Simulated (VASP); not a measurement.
# CoSi2 in VASP: a series of runs

Aim: see how the results for CoSi2 move with the level of theory and the settings. Levels: PBEsol+D4, PBEsol. Tasks: relaxation of the atoms, single point.

Everything below comes from runs of VASP 6.6.1. Logs are shortened: lines on timing, memory, paths and dates and some standing lists are left out, and cuts for length are marked.

## Step 1: The cell of the first run

The cell holds a slab with vacuum, 12 atoms: a = 3.757 Å, b = 5.313 Å, c = 22.635 Å, α = 90.00°, β = 90.00°, γ = 90.00°.

## Step 2: Relaxation of the atoms, PBEsol+D4

Contents of INCAR:

```
SYSTEM = CoSi2
ALGO = Normal
DIPOL = 0.5 0.5 0.500
EDIFF = 1E-7
EDIFFG = -0.03
ENCUT = 520
GGA = PS
GGA_COMPAT = .False.
IBRION = 2
IDIPOL = 3
ISIF = 2
ISMEAR = 0
IVDW = 13
KPAR = 4
LASPH = .True.
LCHARG = .False.
LDIPOL = .True.
LREAL = .False.
LWAVE = .False.
NELM = 120
NELMDL = -8
NELMIN = 4
NSW = 90
PREC = Accurate
SIGMA = 0.1
```

Contents of KPOINTS:

```
k-points
0
Gamma
  10 8 1
  0 0 0
```

Contents of POSCAR:

```
CoSi2
1.0
    3.7565103795      0.0000000000      0.0000000000
    0.0000000000      5.3125079259      0.0000000000
    0.0000000000      0.0000000000     22.6347655692
Co Si
4 8
Selective dynamics
Direct
    0.5000000000      0.5000000000      0.3755285193  F F F
    0.0000000000      0.0000000000      0.4585095064  F F F
    0.5000000000      0.5000000000      0.5414904936  T T T
    0.0000000000      0.0000000000      0.6244714807  T T T
    0.0000000000      0.7500000000      0.3755285193  F F F
    0.0000000000      0.2500000000      0.3755285193  F F F
    0.5000000000      0.2500000000      0.4585095064  F F F
    0.5000000000      0.7500000000      0.4585095064  F F F
    0.0000000000      0.7500000000      0.5414904936  T T T
    0.0000000000      0.2500000000      0.5414904936  T T T
    0.5000000000      0.2500000000      0.6244714807  T T T
    0.5000000000      0.7500000000      0.6244714807  T T T
```

Potentials or basis: VASP PAW PBE potentials, release 64 (Co, Si).

On the command line:

```bash
$ cat potpaw_PBE.64/Co/POTCAR potpaw_PBE.64/Si/POTCAR > POTCAR
$ mpirun -np 4 vasp_std > vasp.out
```

OUTCAR:

```text
SYSTEM = CoSi2
   EDIFF = 1E-7
   EDIFFG = -0.03
   ENCUT = 520
   GGA = PS
   IBRION = 2
   ISIF = 2
   ISMEAR = 0
   IVDW = 13
   LASPH = .True.
   LREAL = .False.
   NELM = 120
   NELMDL = -8
   NELMIN = 4
   NSW = 90
   PREC = Accurate

 ion  position               nearest neighbor table
   1  0.500  0.500  0.376-   7 2.30   8 2.30   5 2.30   6 2.30   5 2.30   6 2.30
   2  0.000  0.000  0.459-   5 2.30   6 2.30   7 2.30   8 2.30   7 2.30   8 2.30   9 2.30  10 2.30

   3  0.500  0.500  0.541-  11 2.30  12 2.30   9 2.30  10 2.30   9 2.30  10 2.30   7 2.30   8 2.30

   4  0.000  0.000  0.624-   9 2.30  10 2.30  11 2.30  12 2.30  11 2.30  12 2.30
   5  0.000  0.750  0.376-   2 2.30   1 2.30   1 2.30   8 2.66   8 2.66   6 2.66   6 2.66
   6  0.000  0.250  0.376-   2 2.30   1 2.30   1 2.30   7 2.66   7 2.66   5 2.66   5 2.66
   7  0.500  0.250  0.459-   1 2.30   2 2.30   2 2.30   3 2.30   6 2.66   6 2.66   8 2.66   8 2.66
                            10 2.66  10 2.66
   8  0.500  0.750  0.459-   1 2.30   2 2.30   2 2.30   3 2.30   5 2.66   5 2.66   7 2.66   7 2.66
                             9 2.66   9 2.66
   9  0.000  0.750  0.541-   4 2.30   3 2.30   3 2.30   2 2.30  12 2.66  12 2.66  10 2.66  10 2.66
                             8 2.66   8 2.66
  10  0.000  0.250  0.541-   4 2.30   3 2.30   3 2.30   2 2.30  11 2.66  11 2.66   9 2.66   9 2.66
                             7 2.66   7 2.66
  11  0.500  0.250  0.624-   3 2.30   4 2.30   4 2.30  10 2.66  10 2.66  12 2.66  12 2.66
  12  0.500  0.750  0.624-   3 2.30   4 2.30   4 2.30   9 2.66   9 2.66  11 2.66  11 2.66

  LATTYP: Found a simple orthorhombic cell.
 ALAT       =     3.7565103795
 B/A-ratio  =     1.4142135624
 C/A-ratio  =     6.0254766479

  Lattice vectors:

 A1 = (   3.7565103795,   0.0000000000,   0.0000000000)
 A2 = (   0.0000000000,   5.3125079259,   0.0000000000)
 A3 = (   0.0000000000,   0.0000000000,  22.6347655692)

Analysis of symmetry for initial positions (statically):
=====================================================================
 Subroutine PRICEL returns:
 Original cell was already a primitive cell.

 Routine SETGRP: Setting up the symmetry group for a
 simple orthorhombic supercell.

 Subroutine GETGRP returns: Found  8 space group operations
 (whereof  4 operations were pure point group operations)
 out of a pool of  8 trial point group operations.

The static configuration has the point symmetry C_2v.
 The point group associated with its full space group is D_2h.

Analysis of symmetry for dynamics (positions and initial velocities):
=====================================================================
 Subroutine PRICEL returns:
 Original cell was already a primitive cell.

 Routine SETGRP: Setting up the symmetry group for a
 simple orthorhombic supercell.

 Subroutine GETGRP returns: Found  8 space group operations
 (whereof  4 operations were pure point group operations)
 out of a pool of  8 trial point group operations.

The dynamic configuration has the point symmetry C_2v.
 The point group associated with its full space group is D_2h.

Analysis of constrained symmetry for selective dynamics:
=====================================================================
 Subroutine PRICEL returns:
 Original cell was already a primitive cell.

 Routine SETGRP: Setting up the symmetry group for a
 simple orthorhombic supercell.

 Subroutine GETGRP returns: Found  4 space group operations
 (whereof  4 operations were pure point group operations)
 out of a pool of  8 trial point group operations.

The constrained configuration has the point symmetry C_2v.

 Subroutine INISYM returns: Found  4 space group operations
 (whereof  4 operations are pure point group operations),
 and found     1 'primitive' translations

----------------------------------------------------------------------------------------

                                     Primitive cell

  volume of cell :     451.7105

  direct lattice vectors                    reciprocal lattice vectors
     3.756510379  0.000000000  0.000000000     0.266204509  0.000000000  0.000000000
     0.000000000  5.312507926  0.000000000     0.000000000  0.188235013  0.000000000
     0.000000000  0.000000000 22.634765569     0.000000000  0.000000000  0.044179826

  length of vectors
     3.756510379  5.312507926 22.634765569     0.266204509  0.188235013  0.044179826

  position of ions in fractional coordinates (direct lattice)
     0.500000000  0.500000000  0.375528519
     0.000000000  0.000000000  0.458509506
     0.500000000  0.500000000  0.541490494
     0.000000000  0.000000000  0.624471481
     0.000000000  0.750000000  0.375528519
     0.000000000  0.250000000  0.375528519
     0.500000000  0.250000000  0.458509506
     0.500000000  0.750000000  0.458509506
     0.000000000  0.750000000  0.541490494
     0.000000000  0.250000000  0.541490494
     0.500000000  0.250000000  0.624471481
     0.500000000  0.750000000  0.624471481

  ion indices of the primitive-cell ions
   primitive index   ion index
                 1           1
[... 28 lines left out ...]
     0.026620451  0.023529377  0.044179826

  Shift w.r.t. Gamma in fractional coordinates (k-lattice)
     0.000000000  0.000000000  0.000000000

 Subroutine IBZKPT returns following result:
 ===========================================

 Found     30 irreducible k-points:

 Following reciprocal coordinates:
            Coordinates               Weight
  0.000000  0.000000  0.000000      1.000000
  0.100000  0.000000  0.000000      2.000000
  0.200000  0.000000  0.000000      2.000000
  0.300000  0.000000  0.000000      2.000000
  0.400000  0.000000  0.000000      2.000000
  0.500000  0.000000  0.000000      1.000000
[... 16 lines left out ...]
  0.400000  0.375000  0.000000      4.000000
  0.500000  0.375000  0.000000      2.000000
 [... further k-points ...]
   k-points           NKPTS =     30   k-points in BZ     NKDIM =     30   number of bands    NBANDS=     41
   number of dos      NEDOS =    301   number of ions     NIONS =     12
   total plane-waves  NPLWV = 188160
   dimension x,y,z NGX =    28 NGY =   40 NGZ =  168
   dimension x,y,z NGXF=    56 NGYF=   80 NGZF=  336
   ions per type =               4   8
   NGX,Y,Z   is equivalent  to a cutoff of  12.39, 12.52, 12.34 a.u.
   NGXF,Y,Z  is equivalent  to a cutoff of  24.78, 25.03, 24.68 a.u.
 SYSTEM =  CoSi2
   PREC   = accura    normal or accurate (medium, high low for compatibility)
   ISTART =      0    job   : 0-new  1-cont  2-samecut
   ICHARG =      2    charge: 1-file 2-atom 10-const
   ISPIN  =      1    spin polarized calculation?
   LNONCOLLINEAR =      F non collinear calculations
   LSORBIT =      F    spin-orbit coupling
   LASPH  =      T    aspherical Exc in radial PAW
   ENCUT  =  520.0 eV  38.22 Ry    6.18 a.u.   6.98  9.88 42.09*2*pi/ulx,y,z
   NELM   =    120;   NELMIN=  4; NELMDL= -8     # of ELM steps
   EDIFF  = 0.1E-06   stopping-criterion for ELM
   LREAL  =      F    real-space projection
   EDIFFG = -.3E-01   stopping-criterion for IOM
   NSW    =     90    number of steps for IOM
   IBRION =      2    ionic relax: 0-MD 1-quasi-New 2-CG
   NFREE  =      1    steps in history (QN), initial steepest desc. (CG)
   ISIF   =      2    stress and relaxation
   ISYM   =      2    0-nonsym 1-usesym 2-fastsym
   POTIM  = 0.5000    time-step for ionic-motion
   TEBEG  =    0.0;   TEEND  =   0.0 temperature during run
   PSTRESS=    0.0 pullay stress
   NELECT =      68.0000    total number of electrons
   NUPDOWN=      -1.0000    fix difference up-down
   EMIN   =  10.00;   EMAX   =-10.00  energy-range for DOS
   EFERMI =   0.00;   METHOD = LEGACY
   ISMEAR =     0;   SIGMA  =   0.10  broadening in eV -4-tet -1-fermi 0-gaus
   EFERMI_NEDOS =   21; number of points for ismear=-14 and -15
   IALGO  =     38    algorithm
   IMIX   =      4    mixing-type and parameters
     AMIX     =   0.40;   BMIX     =  1.00
     AMIX_MAG =   1.60;   BMIX_MAG =  1.00
  volume/ion in A,a.u.               =      37.64       254.02
  Fermi-wavevector in a.u.,A,eV,Ry     =   0.870879  1.645722 10.319066  0.758430
  Thomas-Fermi vector in A             =   1.989907
   LORBIT       =      0    0 simple, 1 ext, 2 COOP (PROOUT), +10 PAW based schemes
   GGA     = PS    functional components
   LHFCALC =     F    Hartree Fock is set to
   AEXX    =    0.0000 exact exchange contribution
   IVDW    =    13    specifies the selected vdW correction
   LEPSILON=     F    determine dielectric tensor
   LRPA    =     F    only Hartree local field effects (RPA)
 conjugate gradient relaxation of ions
 non-spin polarized calculation
 Gauss-broadening in eV      SIGMA  =   0.10
  energy-cutoff  :      520.00
  volume of cell :      451.71
 maximum number of plane-waves:     12222
 NGX is ok and might be reduce to    28

--------------------------------------- Ionic step        1  -------------------------------------------

 number of electron      67.9999987 magnetization

 Free energy of the ion-electron system (eV)
  ---------------------------------------------------
  ext. energy  EPLUGINS =         0.00000000
  ---------------------------------------------------
  free energy    TOTEN  =       -78.92175916 eV

  energy without entropy =      -78.88345331  energy(sigma->0) =      -78.90260624

------------------------ aborting loop because EDIFF is reached ----------------------------------------

  DFT-D4 for vdW energy calculation

  Edisp (eV):   -2.22366
[... 85 lines left out ...]
  FREE ENERGIE OF THE ION-ELECTRON SYSTEM (eV)
  ---------------------------------------------------
  free  energy   TOTEN  =       -81.1632645232 eV

  energy  without entropy=      -81.1251617269  energy(sigma->0) =      -81.14421313

 dipolmoment           0.000000      0.000000      0.000943 electrons x Angstroem

--------------------------------------- Ionic step        3  -------------------------------------------

 number of electron      67.9999984 magnetization

------------------------ aborting loop because EDIFF is reached ----------------------------------------
[... 97 lines left out ...]
 number of electron      67.9999985 magnetization

------------------------ aborting loop because EDIFF is reached ----------------------------------------

 vacuum level on the upper side and lower side of the slab       (xc-potential included)        -0.017        -0.008

  DFT-D4 for vdW energy calculation

  Edisp (eV):   -2.22903

  FORCE on cell =-STRESS in cart. coord.  units (eV):
  Direction    XX          YY          ZZ          XY          YZ          ZX
  --------------------------------------------------------------------------------------
  -------------------------------------------------------------------------------------
  Total      -7.94358    -6.52912    -2.06526     0.00000     0.00000     0.00000
  in kB     -28.17517   -23.15823    -7.32529     0.00000     0.00000     0.00000
  external pressure =      -19.55 kB  Pullay stress =        0.00 kB
[... 183 lines left out ...]
--------------------------------------- Ionic step        9  -------------------------------------------

 number of electron      67.9999984 magnetization

 dipolmoment           0.000000      0.000000     -0.003490 electrons x Angstroem

 Free energy of the ion-electron system (eV)
  ---------------------------------------------------
  ext. energy  EPLUGINS =         0.00000000
  ---------------------------------------------------
  free energy    TOTEN  =       -78.94525132 eV

  energy without entropy =      -78.90965480  energy(sigma->0) =      -78.92745306

 E-fermi :   0.1235     XC(G=0):  -4.8129

 val. band max:        0.1217651804   @ k =   0.4000   0.1250   0.0000
 cond. band min:       0.1452136909   @ k =   0.2000   0.5000   0.0000
 fundamental gap:      0.0234485105
 Fermi energy:         0.1234959808

 k-point     1 :       0.0000    0.0000    0.0000
  band No.  band energies     occupation
      1     -12.7038      2.00000
      2     -11.2039      2.00000
      3      -8.9692      2.00000
      4      -8.6124      2.00000
      5      -7.3769      2.00000
      6      -7.0218      2.00000
[... 1045 lines left out ...]
     40       1.9715      0.00000
     41       2.8001      0.00000

 [... further k-points ...]

------------------------ aborting loop because EDIFF is reached ----------------------------------------

 vacuum level on the upper side and lower side of the slab       (xc-potential included)        -0.020         0.011

  DFT-D4 for vdW energy calculation

  Edisp (eV):   -2.23345

  FORCE on cell =-STRESS in cart. coord.  units (eV):
  Direction    XX          YY          ZZ          XY          YZ          ZX
  --------------------------------------------------------------------------------------
  -------------------------------------------------------------------------------------
  Total      -7.43954    -5.95148    -1.51192     0.00000     0.00000     0.00000
  in kB     -26.38739   -21.10939    -5.36263     0.00000     0.00000     0.00000
  external pressure =      -17.62 kB  Pullay stress =        0.00 kB
[... 27 lines left out ...]
  FREE ENERGIE OF THE ION-ELECTRON SYSTEM (eV)
  ---------------------------------------------------
  free  energy   TOTEN  =       -81.1787019232 eV

  energy  without entropy=      -81.1431054014  energy(sigma->0) =      -81.16090366

 reached required accuracy - stopping structural energy minimisation

 vacuum level on the upper side and lower side of the slab         5.118         5.150
```

It took 59 min on 4 MPI ranks of Intel Xeon Platinum 8259CL at 2.50GHz (Skylake/Cascade Lake), shared host; peak memory 0.79 GiB.

What came out:

| Quantity | Value |
| --- | --- |
| Free energy | -81.1787 eV |
| Energy gained by relaxing | 2.8 meV/atom |
| Ionic steps | 9 |
| Band gap on the k mesh | zero (bands 34 and 35 overlap by 0.72 eV) |
| Dispersion energy per atom | -0.186 eV |

The path:
| step | energy change (eV) | largest force on free atoms (eV/Å) | pressure (GPa) |
| --- | --- | --- | --- |
| 1 | 0.0000 | 0.3570 | -2.17 |
| 2 | -0.0178 | 0.2497 | -2.10 |
| 3 | -0.0253 | 0.1708 | -1.99 |
| 4 | -0.0292 | 0.0882 | -1.97 |
| 5 | -0.0301 | 0.0915 | -1.96 |
| 6 | -0.0314 | 0.0778 | -1.92 |
| 7 | -0.0321 | 0.0619 | -1.87 |
| 8 | -0.0330 | 0.0301 | -1.82 |
| 9 | -0.0333 | 0.0299 | -1.76 |

Final structure:
```xyz
12
Lattice="3.7565 0.0000 0.0000 0.0000 5.3125 0.0000 0.0000 0.0000 22.6348" Properties=species:S:1:pos:R:3 pbc="T T T"
Co    1.8783    2.6563    8.5000
Co    0.0000    0.0000   10.3783
Co    1.8783    2.6563   12.2324
Co    0.0000    0.0000   14.1282
Si    0.0000    3.9844    8.5000
Si    0.0000    1.3281    8.5000
Si    1.8783    1.3281   10.3783
Si    1.8783    3.9844   10.3783
Si    0.0000    3.9896   12.2652
Si    0.0000    1.3230   12.2652
Si    1.8783    1.3085   14.0612
Si    1.8783    4.0040   14.0612
```

Caveat: the PAW data sets were made with another functional, which shifts forces and pressure a little. Spin polarisation is off, so any magnetic state and its effect on volume and gap are missing.

[end of part 1 of 2]

The gap in the log of VASP goes by the Fermi energy; the results here count the filled bands.